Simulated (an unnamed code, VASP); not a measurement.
## In2Te2O: VASP beside the unnamed code

```
CELL_PARAMETERS angstrom
-2.12123 2.12123 8.29353
2.12123 -2.12123 8.29353
2.12123 2.12123 -8.29353
ATOMIC_POSITIONS crystal
In 0.31673 0.31673 0.00000
In 0.68327 0.68327 0.00000
Te 0.87565 0.87565 0.00000
Te 0.12435 0.12435 0.00000
O 0.00000 0.00000 0.00000
```

Change from the starting cell: species swapped into the Rb2NiO2 type (I4/mmm, No. 139).

Alike in both runs: functional PBE; k mesh 12 × 12 × 12; occupations gaussian, width 0.1 eV; no spin polarisation.

The unnamed code relaxed the structure, and its values are those at the end. VASP's run is a single point on that final structure, the one shown.

|  | VASP | unnamed code |
| --- | --- | --- |
| version | VASP 6.6.1 | unnamed code |
| potentials or method | VASP PAW PBE potentials, release 64 (In_d, Te, O) | scalar-relativistic, plane waves, PAW |
| plane-wave cutoff (eV) | 520 | 420 |
| valence electrons in the cell | 44 | 64 |

```tsv
	VASP	unnamed code	unnamed code less VASP
gap on the k mesh at the Fermi level (eV)	none	none	-
pressure (GPa)	-0.1	0.0	+0.08
rms of the force components (eV/Å)	0.011	0.002	-0.0097
```

A gap of «none» marks a metal or a gap that the smearing closes. VASP's potentials hold 44 valence electrons a cell and the unnamed code's 64, so a difference there can come from the potentials and not from the codes.

Spin-orbit coupling is off throughout.

Cost of the runs:

|  | VASP | unnamed code |
| --- | --- | --- |
| wall time | not given | 6.7 min |
| run on | 1 core | 1 thread |
| processor | Intel Xeon Platinum 8259CL (Skylake/Cascade Lake) | AMD EPYC (Zen 3) |
| launch command | `mpirun -np 1 vasp_std > vasp.out` | `dft run input.yaml --threads 1 --pin off --max-ram 2560MiB --backend cpu --events-out ev --progress --plain --runs-dir out` |

Each run was timed once on a host shared with other jobs, which can slow it. The unnamed code's time covers its whole relaxation, of 4 steps. The unnamed code was a development build.
